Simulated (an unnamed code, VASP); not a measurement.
# LiHF2 in VASP and in the unnamed code

```xyz
4
Lattice="2.5475 -1.5349 0.0000 2.5475 1.5349 0.0000 -2.5269 0.0000 4.2015" Properties=species:S:1:pos:R:3 pbc="T T T"
Li    0.0000    0.0000    0.0000
H    -1.2635    0.0000    2.1008
F    -0.8280    0.0000    3.1541
F     3.2961    0.0000    1.0474
```

Alike in both runs: task single point; functional r2SCAN; k mesh 4 × 4 × 3; no spin polarisation.

|  | VASP | unnamed code |
| --- | --- | --- |
| version | VASP 6.6.1 | unnamed code |
| potentials or method | VASP PAW PBE potentials, release 64 (Li_sv, H, F), cutoff 830 eV | plane waves, PAW |
| occupations | gaussian, width 0.01 eV | fixed |
| valence electrons in the cell | 18 | 18 |

|  | VASP | unnamed code | unnamed code less VASP |
| --- | --- | --- | --- |
| rms of the force components (eV/Å) | 0.238 | 0.273 | +0.0354 |

VASP's potentials were made for PBE, not for r2SCAN. Atom by atom the forces differ by 0.042 eV/Å (rms over components). The unnamed code's warnings: force scf threshold loose.

The k mesh is coarse, so the values compare programs but aren't converged.
